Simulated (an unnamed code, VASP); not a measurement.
## Two plane-wave programs on Ge2Te3O

```
Ge Te O
1.0
     6.23259    0.00000    0.00000
    -3.11630    5.39758    0.00000
     0.00000    0.00000    6.70796
Ge Te O
2 3 1
Direct
  0.00000 0.00000 0.76771
  0.00000 0.00000 0.23229
  0.50000 0.00000 0.00000
  0.00000 0.50000 0.00000
  0.50000 0.50000 0.00000
  0.00000 0.00000 0.50000
```

Alike in both runs: task relaxation of cell and atoms; functional PBE; k mesh 3 × 3 × 4; occupations gaussian, width 0.1 eV; no spin polarisation.

|  | VASP | unnamed code |
| --- | --- | --- |
| version | VASP 6.6.1 | unnamed code |
| potentials or method | VASP PAW PBE potentials, release 64 (Ge_d, Te, O) | scalar-relativistic, plane waves, PAW |
| plane-wave cutoff (eV) | 600 | 420 |
| valence electrons in the cell | 52 | 82 |

```csv
,VASP,unnamed code,unnamed code less VASP
"gap on the k mesh at the Fermi level, each at its own relaxed structure (eV)",none,none,-
relaxed volume (Å³/atom),37.30,37.55,+0.251
relaxed length of the cell vector where the two differ most in proportion (Å),6.481,6.525,+0.0434
```

A gap of «none» marks a metal or a gap that the smearing closes. VASP's potentials hold 52 valence electrons a cell and the unnamed code's 82, so a difference there can come from the potentials and not from the codes.

The k mesh is coarse, so the values compare programs but aren't converged. Spin-orbit coupling is off throughout.

Run times:

|  | VASP | unnamed code |
| --- | --- | --- |
| wall time | not given | 12 s |
| run on | 1 core | 1 thread |
| processor | Intel Xeon 8259CL | AMD EPYC 9R45 (Zen 5) |
| launch command | `mpirun -np 1 vasp_std > vasp.out` | `dft run input.yaml --threads 1 --pin off --max-ram 2560MiB --backend cpu --events-out ev --progress --plain --runs-dir out` |

Each run was timed once on a host shared with other jobs, which can slow it. The unnamed code's time covers its whole relaxation, of 4 steps. The unnamed code was a development build.
